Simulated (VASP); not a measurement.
# Sr3ZnGa2 (P6/mmm) in VASP: further runs

Sr3ZnGa2 is run at these levels: PBE; tasks: relaxation of cell and atoms, single point.

All numbers are computed with VASP 6.6.1; they aren't measurements. Logs are shortened: lines on timing, memory, paths and dates and some standing lists are left out, and cuts for length are marked.

### 1 The cell of the first run

It takes space group P6/mmm (No. 191, hexagonal). The conventional cell has a = 6.494 Å, b = 6.494 Å, c = 3.954 Å, α = 90.00°, β = 90.00°, γ = 120.00°. Sr (site symmetry mmm) has 4 Ga at 2.72 Å and 4 Sr at 3.25 Å within 3.6 Å. Zn (site symmetry 6/mmm) has 6 Ga at 3.75 Å and 12 Sr at 3.80 Å and 2 Zn at 3.95 Å within 4.9 Å. Within 3.6 Å of Ga (site symmetry -6m2) lie 6 Sr at 2.72 Å.

### 2 Relaxation of cell and atoms, PBE

INCAR reads:

```
SYSTEM = Sr3ZnGa2
ALGO     = Fast           ! electronic algorithm
EDIFF    = 1E-6           ! SCF threshold, eV
EDIFFG   = -0.04          ! ionic threshold
ENCUT    = 600            ! plane-wave cutoff, eV
GGA      = PE             ! functional
IBRION   = 2              ! ionic algorithm
ISIF     = 3              ! what is computed and relaxed
ISMEAR   = 0              ! smearing method
LASPH    = .True.         ! aspherical terms in the spheres
LCHARG   = .False.        ! write CHGCAR
LREAL    = .False.        ! projectors in reciprocal space
LWAVE    = .False.        ! write WAVECAR
NELM     = 80             ! most SCF steps
NSW      = 90             ! ionic steps
PREC     = Accurate       ! precision mode
SIGMA    = 0.1            ! smearing width, eV
```

KPOINTS reads:

```
k-points
0
Gamma
  3 3 4
  0 0 0
```

POSCAR reads:

```
Sr3ZnGa2
1.0
    6.4935000116      0.0000000000      0.0000000000
   -3.2467500058      5.6235359694      0.0000000000
    0.0000000000      0.0000000000      3.9540082739
Sr Zn Ga
3 1 2
Direct
    0.5000000000      0.0000000000      0.5000000000
    0.5000000000      0.5000000000      0.5000000000
    0.0000000000      0.5000000000      0.5000000000
    0.0000000000      0.0000000000      0.0000000000
    0.3333333333      0.6666666667      0.0000000000
    0.6666666667      0.3333333333      0.0000000000
```

Potentials or basis: VASP PAW PBE potentials, release 64 (Sr_sv, Zn, Ga_d).

Started as:

```console
$ cat potpaw_PBE.64/Sr_sv/POTCAR potpaw_PBE.64/Zn/POTCAR potpaw_PBE.64/Ga_d/POTCAR > POTCAR
$ mpirun -np 1 vasp_std > vasp.out
```

OUTCAR:

```text
SYSTEM = Sr3ZnGa2
   EDIFF = 1E-6
   EDIFFG = -0.04
   ENCUT = 600
   GGA = PE
   IBRION = 2
   ISIF = 3
   ISMEAR = 0
   LASPH = .True.
   LREAL = .False.
   NELM = 80
   NSW = 90
   PREC = Accurate

 ion  position               nearest neighbor table
   1  0.500  0.000  0.500-   5 2.72   6 2.72   5 2.72   6 2.72   2 3.25   3 3.25   2 3.25   3 3.25
                             4 3.80   4 3.80   4 3.80   4 3.80   2 5.12   3 5.12   2 5.12   3 5.12
   2  0.500  0.500  0.500-   5 2.72   6 2.72   5 2.72   6 2.72   1 3.25   1 3.25   3 3.25   3 3.25
                             4 3.80   4 3.80   4 3.80   4 3.80   1 5.12   1 5.12   1 5.12   1 5.12
   3  0.000  0.500  0.500-   5 2.72   6 2.72   5 2.72   6 2.72   1 3.25   1 3.25   2 3.25   2 3.25
                             4 3.80   4 3.80   4 3.80   4 3.80   1 5.12   1 5.12   1 5.12   1 5.12
   4  0.000  0.000  0.000-   2 3.80   3 3.80   2 3.80   3 3.80   3 3.80   3 3.80   2 3.80   2 3.80
                             1 3.80   1 3.80   1 3.80   1 3.80
   5  0.333  0.667  0.000-   1 2.72   1 2.72   3 2.72   3 2.72   2 2.72   2 2.72
   6  0.667  0.333  0.000-   1 2.72   1 2.72   3 2.72   3 2.72   2 2.72   2 2.72

  LATTYP: Found a hexagonal cell.
 ALAT       =     6.4935000116
 C/A-ratio  =     0.6089178820

  Lattice vectors:

 A1 = (   6.4935000116,   0.0000000000,   0.0000000000)
 A2 = (  -3.2467500058,   5.6235359694,   0.0000000000)
 A3 = (   0.0000000000,   0.0000000000,   3.9540082739)

Analysis of symmetry for initial positions (statically):
=====================================================================
 Subroutine PRICEL returns:
 Original cell was already a primitive cell.

 Routine SETGRP: Setting up the symmetry group for a
 hexagonal supercell.

 Subroutine GETGRP returns: Found 24 space group operations
 (whereof 24 operations were pure point group operations)
 out of a pool of 24 trial point group operations.

The static configuration has the point symmetry D_6h.

Analysis of symmetry for dynamics (positions and initial velocities):
=====================================================================
 Subroutine PRICEL returns:
 Original cell was already a primitive cell.

 Routine SETGRP: Setting up the symmetry group for a
 hexagonal supercell.

 Subroutine GETGRP returns: Found 24 space group operations
 (whereof 24 operations were pure point group operations)
 out of a pool of 24 trial point group operations.

The dynamic configuration has the point symmetry D_6h.

 Subroutine INISYM returns: Found 24 space group operations
 (whereof 24 operations are pure point group operations),
 and found     1 'primitive' translations

----------------------------------------------------------------------------------------

                                     Primitive cell

  volume of cell :     144.3863
[... 104 lines left out ...]
  Thomas-Fermi vector in A             =   2.406514
   LORBIT       =      0    0 simple, 1 ext, 2 COOP (PROOUT), +10 PAW based schemes
   GGA     = PE    functional components
   LHFCALC =     F    Hartree Fock is set to
   AEXX    =    0.0000 exact exchange contribution
   IVDW    =     0    specifies the selected vdW correction
   LEPSILON=     F    determine dielectric tensor
   LRPA    =     F    only Hartree local field effects (RPA)
 conjugate gradient relaxation of ions
 non-spin polarized calculation
 RMM-DIIS sequential band-by-band and
 Gauss-broadening in eV      SIGMA  =   0.10
  energy-cutoff  :      600.00
  volume of cell :      144.39
 maximum number of plane-waves:      4852
 NGX is ok and might be reduce to    54

--------------------------------------- Ionic step        1  -------------------------------------------

 number of electron      67.9999985 magnetization

 Free energy of the ion-electron system (eV)
  ---------------------------------------------------
  ext. energy  EPLUGINS =         0.00000000
  ---------------------------------------------------
  free energy    TOTEN  =        -6.32398563 eV

  energy without entropy =       -6.28621058  energy(sigma->0) =       -6.30509811

 E-fermi :   3.9634     XC(G=0):  -9.8846

 val. band max:        3.9150258346   @ k =   0.3333  -0.0000   0.2500
 cond. band min:       4.0051499336   @ k =   0.3333  -0.0000   0.2500
 fundamental gap:      0.0901240990
 Fermi energy:         3.9633628769

 k-point     1 :       0.0000    0.0000    0.0000
  band No.  band energies     occupation
      1     -31.4625      2.00000
      2     -31.2403      2.00000
      3     -31.2403      2.00000
      4     -14.9460      2.00000
      5     -13.9412      2.00000
      6     -13.9412      2.00000
[... 376 lines left out ...]
     39       5.8493      0.00000
     40       6.1347      0.00000

------------------------ aborting loop EDIFF was not reached (unconverged)  ----------------------------

  FORCE on cell =-STRESS in cart. coord.  units (eV):
  Direction    XX          YY          ZZ          XY          YZ          ZX
  --------------------------------------------------------------------------------------
  -------------------------------------------------------------------------------------
  Total       15.5507760     15.5507760     28.2628074      0.0000000      0.0000000      0.0000000
  in kB      172.5586572    172.5586572    313.6172806      0.0000000      0.0000000      0.0000000
  external PRESSURE =     219.5781983 kB  Pullay stress =       0.0000000 kB
[... 101 lines left out ...]
  FREE ENERGIE OF THE ION-ELECTRON SYSTEM (eV)
  ---------------------------------------------------
  free  energy   TOTEN  =       -10.8064250662 eV

  energy  without entropy=      -10.7689166336  energy(sigma->0) =      -10.78767085

[... ionic steps 4 to 8 ...]

--------------------------------------- Ionic step        9  -------------------------------------------

 number of electron      67.9999989 magnetization

------------------------ aborting loop because EDIFF is reached ----------------------------------------
[... 75 lines left out ...]
--------------------------------------- Ionic step       11  -------------------------------------------

 number of electron      68.0000029 magnetization

 Free energy of the ion-electron system (eV)
  ---------------------------------------------------
  ext. energy  EPLUGINS =         0.00000000
  ---------------------------------------------------
  free energy    TOTEN  =       -10.98756189 eV

  energy without entropy =      -10.95933520  energy(sigma->0) =      -10.97344855

 E-fermi :   1.2478     XC(G=0):  -7.6625

 val. band max:        1.2193498331   @ k =   0.3333   0.3333   0.5000
 cond. band min:       1.2826144862   @ k =   0.3333  -0.0000   0.5000
 fundamental gap:      0.0632646531
 Fermi energy:         1.2478239151

 k-point     1 :       0.0000    0.0000    0.0000
  band No.  band energies     occupation
      1     -34.8275      2.00000
      2     -34.8089      2.00000
      3     -34.8089      2.00000
      4     -16.9948      2.00000
      5     -16.9948      2.00000
      6     -16.9712      2.00000
[... 409 lines left out ...]
  FREE ENERGIE OF THE ION-ELECTRON SYSTEM (eV)
  ---------------------------------------------------
  free  energy   TOTEN  =       -10.9875618929 eV

  energy  without entropy=      -10.9593351988  energy(sigma->0) =      -10.97344855

 reached required accuracy - stopping structural energy minimisation
```

CONTCAR:

```text
Sr3ZnGa2
   1.00000000000000
     7.9607161489209535    0.0000000000000000    0.0000000000000000
    -3.9803580744604767    6.8941824170729094    0.0000000000000000
     0.0000000000000000    0.0000000000000000    4.5836633596287664
  Sr              Zn              Ga
     3     1     2
Direct
     0.5000000000000000    0.0000000000000000    0.5000000000000000
     0.5000000000000000    0.5000000000000000    0.5000000000000000
     0.0000000000000000    0.5000000000000000    0.5000000000000000
     0.0000000000000000    0.0000000000000000    0.0000000000000000
     0.3333333332999970    0.6666666667000030    1.0000000000000000
     0.6666666667000030    0.3333333332999970    0.0000000000000000

  0.00000000E+00  0.00000000E+00  0.00000000E+00
  0.00000000E+00  0.00000000E+00  0.00000000E+00
  0.00000000E+00  0.00000000E+00  0.00000000E+00
  0.00000000E+00  0.00000000E+00  0.00000000E+00
  0.00000000E+00  0.00000000E+00  0.00000000E+00
  0.00000000E+00  0.00000000E+00  0.00000000E+00
```

Wall time 20 min (1 thread of AMD EPYC 9R45 (Zen 5), shared host); peak memory 0.32 GiB.

Results:

```
Free energy                           : -10.9876 eV
Relaxed volume                        : 41.93 Å³/atom
Relaxed cell                          : a = 7.961 Å, b = 7.961 Å, c = 4.584 Å, α = 90.00°, β = 90.00°, γ = 120.00°
Space group after relaxing (to 0.1 Å) : P6/mmm (No. 191)
Energy gained by relaxing             : 777.3 meV/atom
Ionic steps                           : 11
Pressure after relaxing               : -0.1 GPa
Band gap on the k mesh                : zero (bands 34 and 35 overlap by 0.80 eV)
```

Step by step:
| step | energy change (eV) | largest force (eV/Å) | pressure (GPa) | volume (Å³) |
| --- | --- | --- | --- | --- |
| 1 | 0.0000 | 0.0000 | 21.96 | 144.39 |
| 2 | -4.4755 | 0.0000 | 0.80 | 224.28 |
| 3 | -4.4824 | 0.0000 | 0.24 | 230.17 |
| 4 | -4.4825 | 0.0000 | 0.41 | 228.20 |
| 5 | -4.5624 | 0.0000 | 0.35 | 232.19 |
| 6 | -4.6591 | 0.0000 | 0.25 | 243.55 |
| 7 | -4.6596 | 0.0000 | 0.27 | 244.22 |
| 8 | -4.6602 | 0.0000 | 0.28 | 245.54 |
| 9 | -4.6584 | 0.0000 | 0.28 | 248.13 |
| 10 | -4.6602 | 0.0000 | 0.28 | 246.38 |
| 11 | -4.6636 | 0.0000 | -0.09 | 251.56 |

Final structure:
```cif
data_structure
_symmetry_space_group_name_H-M 'P 1'
_symmetry_Int_Tables_number 1
_cell_length_a 7.9607
_cell_length_b 7.9607
_cell_length_c 4.5837
_cell_angle_alpha 90.000
_cell_angle_beta 90.000
_cell_angle_gamma 120.000
_cell_volume 251.56
loop_
_atom_site_label
_atom_site_type_symbol
_atom_site_fract_x
_atom_site_fract_y
_atom_site_fract_z
_atom_site_occupancy
Sr1 Sr 0.50000 0.00000 0.50000 1
Sr2 Sr 0.50000 0.50000 0.50000 1
Sr3 Sr 0.00000 0.50000 0.50000 1
Zn1 Zn 0.00000 0.00000 0.00000 1
Ga1 Ga 0.33333 0.66667 0.00000 1
Ga2 Ga 0.66667 0.33333 0.00000 1
```

Levels at points of the mesh, in eV from the Fermi level:
```
           k point  band 33  band 34  band 35  band 36  band 37  band 38
(0.00, 0.00, 0.00)    -0.21    -0.21    -0.21     0.71     1.52     1.68
(0.00, 0.00, 0.50)    -0.53    -0.13    -0.11     0.14     0.14     1.13
```

Caveat: the k points lie up to 0.34 Å⁻¹ apart in the final cell, too coarse for converged energies and pressures of a metal; the volume moved by over 15 % at a fixed basis, so the end points are rough.

[end of part 1 of 2]

The gap in the log of VASP goes by the Fermi energy; the results here count the filled bands.